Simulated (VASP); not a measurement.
## GaAs: single point with PBE

The system is GaAs.

```xyz
2
Lattice="0.0000 2.8325 2.8325 2.8325 0.0000 2.8325 2.8325 2.8325 0.0000" Properties=species:S:1:pos:R:3 pbc="T T T"
Ga    0.0000    0.0000    0.0000
As    4.2487    4.2487    4.2487
```

```
Program                : VASP 6.6.1
Task                   : single point
Functional             : PBE
Potentials or basis    : VASP PAW PBE potentials, release 64 (Ga_d, As)
Cutoff                 : 500 eV
k mesh                 : 8 × 8 × 8
Occupations            : gaussian, width 0.01 eV
Spin                   : no spin polarisation
Dipole correction      : no
Further INCAR settings : ALGO = Normal; EDIFF = 1e-06; NBANDS = 16
```

The pressure is 3.0 GPa. The band gap on the k mesh is 0.47 eV.

Levels at points of the mesh, in eV from the valence-band top:
```
           k point  band 5  band 6  band 7  band 8  band 9  band 10  band 11  band 12  band 13  band 14
(0.00, 0.00, 0.00)  -14.72  -12.68    0.00    0.00    0.00     0.47     3.73     3.73     3.73     7.57
(0.50, 0.00, 0.00)  -14.72  -10.94   -6.61   -1.13   -1.13     0.98     4.63     4.63     7.75    10.36
(0.50, 0.50, 0.00)  -14.71  -10.20   -6.79   -2.66   -2.66     1.47     1.66    10.12    10.12    10.93
```

Run time: 17 s on 1 thread of Intel(R) Xeon(R) Processor (Emerald Rapids), on a shared host, peak memory 0.18 GiB.

Caveat: semilocal functionals underestimate gaps, and a narrow one can read as zero.
